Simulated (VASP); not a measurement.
Runs of VASP 6.6.1 on In2O3. The structure is that of space group R-3c (No. 167), or close to it. The cells are those of the table. 

```csv
cell,gap on the mesh (eV),pressure (GPa),largest force (eV/Å)
"a = 5.862 Å, angles 54.5°, 10 atoms",(c),(b),0.39
"a = 5.614 Å, angles 55.6°, 10 atoms",2.63,(a),0.12
"a = 5.759 Å, angles 55.6°, 10 atoms",2.14,12.1,0.13
"a = 5.512 Å, angles 56.7°, 10 atoms",2.83,41.6,0.46
```

Alike in all rows: task single point; level r2SCAN; potentials or basis VASP PAW PBE potentials, release 64 (In_d, O); no spin polarisation; k mesh 6 × 6 × 6; cutoff (eV) 520; smearing gaussian 0.05 eV.

Task: Fill in the values left out.

Result: (a) 33.5; (b) 7.2; (c) 1.93.

Caveats: the PAW data sets were made with another functional, which shifts forces and pressure a little; spin-orbit coupling is left out, which moves the levels of the heavy elements; the stress differs along the axes, from 0 to 11 GPa (at least some runs); the stress differs along the axes, from 27 to 37 GPa (at least some runs); the stress differs along the axes, from 8 to 14 GPa (at least some runs); the stress differs along the axes, from 38 to 44 GPa (at least some runs).

A k mesh can miss the band edges, and the runs leave out spin-orbit coupling on In.

Cost: 4 timed runs behind this (r2SCAN single point; inputs of 10 atoms) took 19 to 44 min of wall time each, on one MPI rank of Intel Xeon 8259CL. Launch command: `mpirun -np 1 vasp_std > vasp.out`. The hosts were shared, so the times are rough.
